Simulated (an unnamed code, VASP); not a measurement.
SnS2 in VASP and in the unnamed code

POSCAR

```
SnS2
1.0
    3.6390000000      0.0000000000      0.0000000000
   -1.8195000000      3.1514664444      0.0000000000
    0.0000000000      0.0000000000      5.8680000000
Sn S
1 2
Direct
    0.0000000000      0.0000000000      0.0000000000
    0.6666666667      0.3333333333      0.7500000000
    0.3333333333      0.6666666667      0.2500000000
```

INCAR.step1

```
PREC     = Accurate       # precision mode
ENCUT    = 400            # plane-wave cutoff, eV
EDIFF    = 1E-5           # SCF threshold, eV
ISMEAR   = -1             # smearing method
SIGMA    = 0.05           # smearing width, eV
LREAL    = F              # projectors in reciprocal space
LASPH    = T              # aspherical terms in the spheres
NELM     = 120            # most SCF steps
ALGO     = Normal         # electronic algorithm
ISIF     = 2              # what is computed and relaxed
LWAVE    = T              # write WAVECAR
LCHARG   = F              # write CHGCAR
NBANDS   = 20             # bands
GGA      = PE             # functional
GGA_COMPAT= F
```

Contents of INCAR.step2:

```
PREC     = Accurate       # precision mode
ENCUT    = 400            # plane-wave cutoff, eV
EDIFF    = 1E-6           # SCF threshold, eV
ISMEAR   = -1             # smearing method
SIGMA    = 0.05           # smearing width, eV
LREAL    = F              # projectors in reciprocal space
LASPH    = T              # aspherical terms in the spheres
NELM     = 120            # most SCF steps
ALGO     = Normal         # electronic algorithm
ISIF     = 2              # what is computed and relaxed
LWAVE    = F              # write WAVECAR
LCHARG   = F              # write CHGCAR
GGA      = B3             # functional
LHFCALC  = T              # exact exchange
AEXX     = 0.2            # exact-exchange fraction
AGGAX    = 0.72         
AGGAC    = 0.81         
ALDAC    = 0.19         
PRECFOCK = Normal       
NBANDS   = 20             # bands
ISTART   = 1            
GGA_COMPAT= F
```

File KPOINTS:

```
regular mesh
0
Gamma
  5 5 3
```

Contents of input.yaml:

```yaml
crystal:
  lattice:
    - [3.639, 0.0, 0.0]
    - [-1.8195, 3.1514664444, 0.0]
    - [0.0, 0.0, 5.868]
  atoms:
    - { symbol: Sn, position: [0.0, 0.0, 0.0] }
    - { symbol: S, position: [0.6666666667, 0.3333333333, 0.75] }
    - { symbol: S, position: [0.3333333333, 0.6666666667, 0.25] }
hamiltonian:
  xc: b3lyp
  pseudopotentials: { kind: paw }
kpoints:
  mp_grid: { grid: [5, 5, 3] }
  band_path:
    path:
      - [[0.0, 0.0, 0.0], [0.5, 0.0, 0.0], [0.3333333333, 0.3333333333, 0.0], [0.0, 0.0, 0.0], [0.0, 0.0, 0.5], [0.5, 0.0, 0.5], [0.3333333333, 0.3333333333, 0.5], [0.0, 0.0, 0.5]]
      - [[0.5, 0.0, 0.5], [0.5, 0.0, 0.0]]
      - [[0.3333333333, 0.3333333333, 0.0], [0.3333333333, 0.3333333333, 0.5]]
    npoints: 4
scf:
  occupations: { method: fermi_dirac, width: 0.05 }
  n_extra_bands: 7
output:
  forces: true
  stress: true
  eigenvalues: true
  fatbands: false
```

Alike in both runs: functional B3LYP; k mesh 5 × 5 × 3; occupations fermi-dirac, width 0.05 eV; no spin polarisation.

```csv
,VASP,unnamed code
version,VASP 6.6.1,unnamed code
potentials or method,"VASP PAW PBE potentials, release 64 (Sn_d, S)",unnamed-code PAW
plane-wave cutoff (eV),400,420
valence electrons in the cell,26,26
task,single point,band structure
```

|  | VASP | unnamed code | unnamed code less VASP |
| --- | --- | --- | --- |
| gap on the k mesh at the Fermi level (eV) | 2.75 | 2.70 | -0.047 |
| least direct gap on the mesh (eV) | 3.25 | 3.20 | -0.055 |
| pressure (GPa) | 5.1 | 5.2 | +0.14 |
| traceless stress, the component that is largest in VASP (GPa) | -1.48 | -1.44 | +0.046 |
| rms of the force components (eV/Å) | 0.010 | 0.010 | -0.0003 |

VASP's potentials were made for PBE, not for B3LYP. Atom by atom the forces differ by 0.000 eV/Å (rms over components).

How long it took:

- unnamed code: 160 s of wall time on 2 threads of an Intel Xeon at 2.6 GHz (Ice Lake), started by `dft run input.yaml --threads 2 --pin off --max-ram 5632MiB --backend cpu --events-out ev --progress --plain --runs-dir out`.

Each run was timed once on a host shared with other jobs, which can slow it. A run may also have computed things that aren't shown. The unnamed code was a development build. These times show the scale of the cost.
